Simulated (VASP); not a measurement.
A run of VASP 6.6.1 is set up as follows.

File POSCAR:

```
ZrN
1.0
    0.0000000000      2.3000000000      2.3000000000
    2.3000000000      0.0000000000      2.3000000000
    2.3000000000      2.3000000000      0.0000000000
Zr N
1 1
Direct
    0.5000000000      0.5000000000      0.5000000000
    0.0000000000      0.0000000000      0.0000000000
```

File INCAR.step1:

```
PREC = Accurate
ENCUT = 660
ISMEAR = 1
SIGMA = 0.05
LREAL = F
LASPH = T
NELM = 120
NBANDS = 16
GGA = PE
ALGO = Normal
EDIFF = 1E-5
LWAVE = T
LCHARG = F
GGA_COMPAT = F
```

INCAR.step2

```
PREC = Accurate
ENCUT = 660
EDIFF = 1E-6
ISMEAR = 1
SIGMA = 0.05
LREAL = F
LASPH = T
NELM = 120
ALGO = Normal
ISIF = 2
LWAVE = F
LCHARG = F
METAGGA = R2SCAN
LMIXTAU = T
NBANDS = 16
ISTART = 1
GGA_COMPAT = F
```

KPOINTS

```
Automatic mesh
0
Gamma
  11 11 11
```

Potentials or basis: VASP PAW PBE potentials, release 64 (Zr_sv, N).

The run is started by

```bash
$ cat potpaw_PBE.64/Zr_sv/POTCAR potpaw_PBE.64/N/POTCAR > POTCAR
$ cp INCAR.step1 INCAR
$ mpirun -np 1 vasp_std > vasp.out
$ cp INCAR.step2 INCAR
$ mpirun -np 1 vasp_std > vasp.out
```

Q: What does it give for the pressure?

A: -2.0 GPa.

Q: Predict the band gap on the k mesh.

A: Zero (an odd number of electrons rules out a gap without spin polarisation).

Caveat: the PAW data sets were made with another functional, which shifts forces and pressure a little; an odd number of electrons without spin polarisation forces a metal; a magnetic or distorted state may lie lower.

Timing: the r2SCAN single point behind this (2 atoms in its input) needed 78 s of wall time on one MPI rank of Intel Xeon 8259CL. The host was shared with other jobs, which can slow a run.
